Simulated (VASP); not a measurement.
# Al3Co (Im-3m) in VASP: single point with PBE

Aim: the single point of Al3Co with PBE.

Everything below comes from runs of VASP 6.6.1. Logs are shortened: lines on timing, memory, paths and dates and some standing lists are left out, and cuts for length are marked.

## Step 1: The cell of the first run

It takes space group Im-3m (No. 229, cubic). The conventional cell has a = 4.886 Å, b = 4.886 Å, c = 4.886 Å, α = 90.00°, β = 90.00°, γ = 90.00°. Within 3.2 Å of Al (site symmetry 4/mmm) lie 4 Al at 2.44 Å and 2 Co at 2.44 Å. Co (site symmetry m-3m) has 6 Al at 2.44 Å within 3.2 Å.

## Step 2: Single point, PBE, collinear spin, ferromagnetic start

INCAR reads:

```
  PREC = Accurate
  ENCUT = 520
  EDIFF = 1E-6
  ISMEAR = 0
  SIGMA = 0.1
  LREAL = False
  LASPH = True
  NELM = 150
  ALGO = Normal
  ISIF = 2
  LWAVE = False
  LCHARG = False
  ISPIN = 2
  MAGMOM = 0 0 0 3
  LORBIT = 11
  LMAXMIX = 4
  GGA = PE
  NBANDS = 21
```

KPOINTS reads:

```
Automatic mesh
0
Gamma
  6 6 6
```

POSCAR reads:

```
Al3Co
1.0
   -2.4432416000      2.4432416000      2.4432416000
    2.4432416000     -2.4432416000      2.4432416000
    2.4432416000      2.4432416000     -2.4432416000
Al Co
3 1
Direct
    0.0000000000      0.5000000000      0.5000000000
    0.5000000000      0.0000000000      0.5000000000
    0.5000000000      0.5000000000      0.0000000000
    0.0000000000      0.0000000000      0.0000000000
```

Potentials or basis: VASP PAW PBE potentials, release 64 (Al, Co).

The run is started by

```bash
$ cat potpaw_PBE.64/Al/POTCAR potpaw_PBE.64/Co/POTCAR > POTCAR
$ mpirun -np 1 vasp_std > vasp.out
```

OUTCAR:

```text
PREC = Accurate
   ENCUT = 520
   EDIFF = 1E-6
   ISMEAR = 0
   LREAL = False
   LASPH = True
   NELM = 150
   ISIF = 2
   ISPIN = 2
   LORBIT = 11
   GGA = PE

 ion  position               nearest neighbor table
   1  0.000  0.500  0.500-   2 2.44   3 2.44   4 2.44   4 2.44   3 2.44   2 2.44
   2  0.500  0.000  0.500-   1 2.44   3 2.44   4 2.44   3 2.44   4 2.44   1 2.44
   3  0.500  0.500  0.000-   1 2.44   2 2.44   4 2.44   2 2.44   1 2.44   4 2.44
   4  0.000  0.000  0.000-   1 2.44   2 2.44   3 2.44   1 2.44   2 2.44   3 2.44

  LATTYP: Found a body centered cubic cell.
 ALAT       =     4.8864832000

  Lattice vectors:

 A1 = (  -2.4432416000,   2.4432416000,   2.4432416000)
 A2 = (   2.4432416000,  -2.4432416000,   2.4432416000)
 A3 = (   2.4432416000,   2.4432416000,  -2.4432416000)

Analysis of symmetry for initial positions (statically):
=====================================================================
 Subroutine PRICEL returns:
 Original cell was already a primitive cell.

 Routine SETGRP: Setting up the symmetry group for a
 body centered cubic supercell.

 Subroutine GETGRP returns: Found 48 space group operations
 (whereof 48 operations were pure point group operations)
 out of a pool of 48 trial point group operations.

The static configuration has the point symmetry O_h .

Analysis of symmetry for dynamics (positions and initial velocities):
=====================================================================
 Subroutine PRICEL returns:
 Original cell was already a primitive cell.

 Routine SETGRP: Setting up the symmetry group for a
 body centered cubic supercell.

 Subroutine GETGRP returns: Found 48 space group operations
 (whereof 48 operations were pure point group operations)
 out of a pool of 48 trial point group operations.

The dynamic configuration has the point symmetry O_h .

Analysis of structural, dynamic, and magnetic symmetry:
=====================================================================
 Subroutine PRICEL returns:
 Original cell was already a primitive cell.

 Routine SETGRP: Setting up the symmetry group for a
 body centered cubic supercell.

 Subroutine GETGRP returns: Found 48 space group operations
 (whereof 48 operations were pure point group operations)
 out of a pool of 48 trial point group operations.

The overall configuration has the point symmetry O_h .

 Subroutine INISYM returns: Found 48 space group operations
 (whereof 48 operations are pure point group operations),
 and found     1 'primitive' translations

----------------------------------------------------------------------------------------

                                     Primitive cell

  volume of cell :      58.3390

  direct lattice vectors                    reciprocal lattice vectors
    -2.443241600  2.443241600  2.443241600     0.000000000  0.204646155  0.204646155
     2.443241600 -2.443241600  2.443241600     0.204646155  0.000000000  0.204646155
     2.443241600  2.443241600 -2.443241600     0.204646155  0.204646155  0.000000000

  length of vectors
     4.231818586  4.231818586  4.231818586     0.289413368  0.289413368  0.289413368

  position of ions in fractional coordinates (direct lattice)
     0.000000000  0.500000000  0.500000000
     0.500000000  0.000000000  0.500000000
     0.500000000  0.500000000  0.000000000
     0.000000000  0.000000000  0.000000000

  ion indices of the primitive-cell ions
   primitive index   ion index
                 1           1
                 2           2
                 3           3
                 4           4

----------------------------------------------------------------------------------------

 KPOINTS: Automatic mesh

Automatic generation of k-mesh.
 Grid dimensions read from file:
 generate k-points for:    6    6    6

 Generating k-lattice:

  Cartesian coordinates                     Fractional coordinates (reciprocal lattice)
     0.000000000  0.034107693  0.034107693     0.166666667  0.000000000  0.000000000
     0.034107693  0.000000000  0.034107693     0.000000000  0.166666667  0.000000000
     0.034107693  0.034107693  0.000000000     0.000000000  0.000000000  0.166666667

  Length of vectors
     0.048235561  0.048235561  0.048235561

  Shift w.r.t. Gamma in fractional coordinates (k-lattice)
     0.000000000  0.000000000  0.000000000

 Subroutine IBZKPT returns following result:
 ===========================================

 Found     16 irreducible k-points:

 Following reciprocal coordinates:
            Coordinates               Weight
  0.000000  0.000000  0.000000      1.000000
  0.166667  0.000000  0.000000     12.000000
  0.333333  0.000000  0.000000     12.000000
  0.500000  0.000000  0.000000      6.000000
  0.166667  0.166667  0.000000     24.000000
  0.333333  0.166667  0.000000     48.000000
[... 8 lines left out ...]
  0.500000  0.500000  0.333333     12.000000
  0.500000  0.500000  0.500000      1.000000
   k-points           NKPTS =     16   k-points in BZ     NKDIM =     16   number of bands    NBANDS=     21
   number of dos      NEDOS =    301   number of ions     NIONS =      4
   total plane-waves  NPLWV =  32768
   dimension x,y,z NGX =    32 NGY =   32 NGZ =   32
   dimension x,y,z NGXF=    64 NGYF=   64 NGZF=   64
   ions per type =               3   1
   NGX,Y,Z   is equivalent  to a cutoff of  12.57, 12.57, 12.57 a.u.
   NGXF,Y,Z  is equivalent  to a cutoff of  25.14, 25.14, 25.14 a.u.
 SYSTEM =  unknown system
   PREC   = accura    normal or accurate (medium, high low for compatibility)
   ISTART =      0    job   : 0-new  1-cont  2-samecut
   ICHARG =      2    charge: 1-file 2-atom 10-const
   ISPIN  =      2    spin polarized calculation?
   LNONCOLLINEAR =      F non collinear calculations
   LSORBIT =      F    spin-orbit coupling
   LASPH  =      T    aspherical Exc in radial PAW
   ENCUT  =  520.0 eV  38.22 Ry    6.18 a.u.   7.87  7.87  7.87*2*pi/ulx,y,z
   NELM   =    150;   NELMIN=  2; NELMDL= -5     # of ELM steps
   EDIFF  = 0.1E-05   stopping-criterion for ELM
   LREAL  =      F    real-space projection
   EDIFFG = 0.1E-04   stopping-criterion for IOM
   NSW    =      0    number of steps for IOM
   IBRION =     -1    ionic relax: 0-MD 1-quasi-New 2-CG
   NFREE  =      0    steps in history (QN), initial steepest desc. (CG)
   ISIF   =      2    stress and relaxation
   ISYM   =      2    0-nonsym 1-usesym 2-fastsym
   POTIM  = 0.5000    time-step for ionic-motion
   TEBEG  =    0.0;   TEEND  =   0.0 temperature during run
   PSTRESS=    0.0 pullay stress
   NELECT =      18.0000    total number of electrons
   NUPDOWN=      -1.0000    fix difference up-down
   EMIN   =  10.00;   EMAX   =-10.00  energy-range for DOS
   EFERMI =   0.00;   METHOD = LEGACY
   ISMEAR =     0;   SIGMA  =   0.10  broadening in eV -4-tet -1-fermi 0-gaus
   EFERMI_NEDOS =   21; number of points for ismear=-14 and -15
   IALGO  =     38    algorithm
   IMIX   =      4    mixing-type and parameters
     AMIX     =   0.40;   BMIX     =  1.00
     AMIX_MAG =   1.60;   BMIX_MAG =  1.00
  volume/ion in A,a.u.               =      14.58        98.42
  Fermi-wavevector in a.u.,A,eV,Ry     =   1.106231  2.090474 16.650097  1.223748
  Thomas-Fermi vector in A             =   2.242729
   LORBIT       =     11    0 simple, 1 ext, 2 COOP (PROOUT), +10 PAW based schemes
   GGA     = PE    functional components
   LHFCALC =     F    Hartree Fock is set to
   AEXX    =    0.0000 exact exchange contribution
   IVDW    =     0    specifies the selected vdW correction
   LEPSILON=     F    determine dielectric tensor
   LRPA    =     F    only Hartree local field effects (RPA)
 spin polarized calculation
 Gauss-broadening in eV      SIGMA  =   0.10
  energy-cutoff  :      520.00
  volume of cell :       58.34
 maximum number of plane-waves:      1584
   NGX = 15   NGY = 15   NGZ = 15

 number of electron      18.0000008 magnetization       0.0000603

 Free energy of the ion-electron system (eV)
  ---------------------------------------------------
  ext. energy  EPLUGINS =         0.00000000
  ---------------------------------------------------
  free energy    TOTEN  =       -15.87280718 eV

  energy without entropy =      -15.86180348  energy(sigma->0) =      -15.86730533

 E-fermi :   8.2164     XC(G=0): -10.8652

 val. band max:        8.2007816304   @ k =  -0.1667   0.1667   0.1667
 cond. band min:       8.2513758420   @ k =   0.5000   0.5000   0.3333
 fundamental gap:      0.0505942115
 Fermi energy:         8.2164419470

 spin component 1

 k-point     1 :       0.0000    0.0000    0.0000
  band No.  band energies     occupation
      1      -2.3971      1.00000
      2       6.3704      1.00000
      3       6.3704      1.00000
      4       6.5897      1.00000
      5       6.5897      1.00000
      6       6.5897      1.00000
[... 357 lines left out ...]
      4       3.8013      1.00000
      5       3.8013      1.00000
      6       5.4946      1.00000
[... 13 lines left out ...]
     20      22.6192      0.00000
     21      25.0704      0.00000
 Fermi energy:         8.2164419470

 spin component 2

 k-point     1 :       0.0000    0.0000    0.0000
  band No.  band energies     occupation
      1      -2.3971      1.00000
      2       6.3712      1.00000
      3       6.3712      1.00000
      4       6.5896      1.00000
      5       6.5896      1.00000
      6       6.5896      1.00000
[... 358 lines left out ...]
      5       3.8012      1.00000
      6       5.4943      1.00000
[... 13 lines left out ...]
     20      22.6192      0.00000
     21      25.0704      0.00000

------------------------ aborting loop because EDIFF is reached ----------------------------------------

  FORCE on cell =-STRESS in cart. coord.  units (eV):
  Direction    XX          YY          ZZ          XY          YZ          ZX
  --------------------------------------------------------------------------------------
  -------------------------------------------------------------------------------------
  Total        5.8057193      5.8057193      5.8057193     -0.0000000     -0.0000000      0.0000000
  in kB      159.4437082    159.4437082    159.4437082     -0.0000000     -0.0000000      0.0000000
  external PRESSURE =     159.4437082 kB  Pullay stress =       0.0000000 kB

 VOLUME and BASIS-vectors are now :
 -----------------------------------------------------------------------------
  energy-cutoff  :      520.00
  volume of cell :       58.34
      direct lattice vectors                 reciprocal lattice vectors
    -2.443241600  2.443241600  2.443241600     0.000000000  0.204646155  0.204646155
     2.443241600 -2.443241600  2.443241600     0.204646155  0.000000000  0.204646155
     2.443241600  2.443241600 -2.443241600     0.204646155  0.204646155  0.000000000

 POSITION                                       TOTAL-FORCE (eV/Angst)
 -----------------------------------------------------------------------------------
      2.44324      0.00000      0.00000         0.000000     -0.000000      0.000000
      0.00000      2.44324      0.00000        -0.000000      0.000000     -0.000000
      0.00000      0.00000      2.44324        -0.000000      0.000000      0.000000
      0.00000      0.00000      0.00000         0.000000     -0.000000      0.000000
 -----------------------------------------------------------------------------------
    total drift:                               -0.000000      0.000000      0.000000

  FREE ENERGIE OF THE ION-ELECTRON SYSTEM (eV)
  ---------------------------------------------------
  free  energy   TOTEN  =       -15.8728071759 eV

  energy  without entropy=      -15.8618034847  energy(sigma->0) =      -15.86730533

 total charge

# of ion       s       p       d       tot
------------------------------------------
    1        0.494   0.383   0.000   0.877
    2        0.494   0.383   0.000   0.877
    3        0.494   0.383   0.000   0.877
    4        0.469   0.375   7.466   8.310
--------------------------------------------------
tot          1.952   1.523   7.466  10.940

 magnetization (x)

# of ion       s       p       d       tot
------------------------------------------
    1       -0.000  -0.000   0.000  -0.000
    2       -0.000  -0.000   0.000  -0.000
    3       -0.000  -0.000   0.000  -0.000
    4       -0.000  -0.000   0.001   0.001
--------------------------------------------------
tot         -0.000  -0.000   0.001   0.000
```

It took 60 s on 1 thread of Intel Xeon 8259CL, shared host; peak memory 0.21 GiB.

What came out:

- Free energy: -15.8728 eV
- Pressure: 15.9 GPa
- Band gap on the k mesh: zero (filled and empty bands overlap)
- Net moment: 0.00 μB per cell
- Valence electrons inside the program's atomic spheres: Al 0.88; Co 8.31

Caveat: the starting moments collapsed, and a magnetic state may lie lower.
